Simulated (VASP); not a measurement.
Runs of VASP 6.6.1 on MnS. The structure is hexagonal, space group P6_3mc (No. 186). The conventional cell has a = 4.000 Å, b = 4.000 Å, c = 6.356 Å, α = 90.00°, β = 90.00°, γ = 120.00°. Within 3.1 Å of Mn (site symmetry 3m) lie 4 S at 2.36 to 2.45 Å. Within 3.1 Å of S (site symmetry 3m) lie 4 Mn at 2.36 to 2.45 Å. 

```csv
level,share of exact exchange,screening parameter,gap on the mesh (eV),pressure (GPa),moment (μB),largest force (eV/Å)
PBE-based screened hybrid with 45 % exact exchange,0.45,0.3 1/Å,3.96,(b),0.00,0.40
PBE-based screened hybrid with 25 % exact exchange,0.25,0.15 1/Å,(a),1.4,0.00,0.29
PBE-based global hybrid with 40 % exact exchange,0.4,-,5.26,2.1,0.00,0.38
PBE0,0.25,-,(c),1.3,0.00,0.28
PBE-based screened hybrid with 35 % exact exchange,0.35,0.3 1/Å,3.53,2.3,0.00,0.35
```

Alike in all rows: task single point; potentials or basis VASP PAW PBE potentials, release 64 (Mn_pv, S); spin collinear, antiferromagnetic start; cell as given; k mesh 4 × 4 × 2; cutoff (eV) 520; smearing gaussian 0.05 eV.

Q: Estimate the missing entries.

A: (a) 3.48; (b) 2.9; (c) 4.04.

Caveats: all runs use coarse meshes; the antiferromagnetic order is the one typed at the start, and another may lie lower; the PAW data sets were made with another functional, which shifts forces and pressure a little.

A k mesh can miss the band edges.

Cost: 5 timed runs behind this (inputs of 4 atoms) needed 23 to 30 min of wall time each (median 25 min), on 2 MPI ranks of Intel Xeon Platinum 8259CL (Skylake/Cascade Lake). Among them: PBE0 single point, 29 min. Launch command: `mpirun -np 2 vasp_std > vasp.out`. The hosts were shared, so the times are rough.
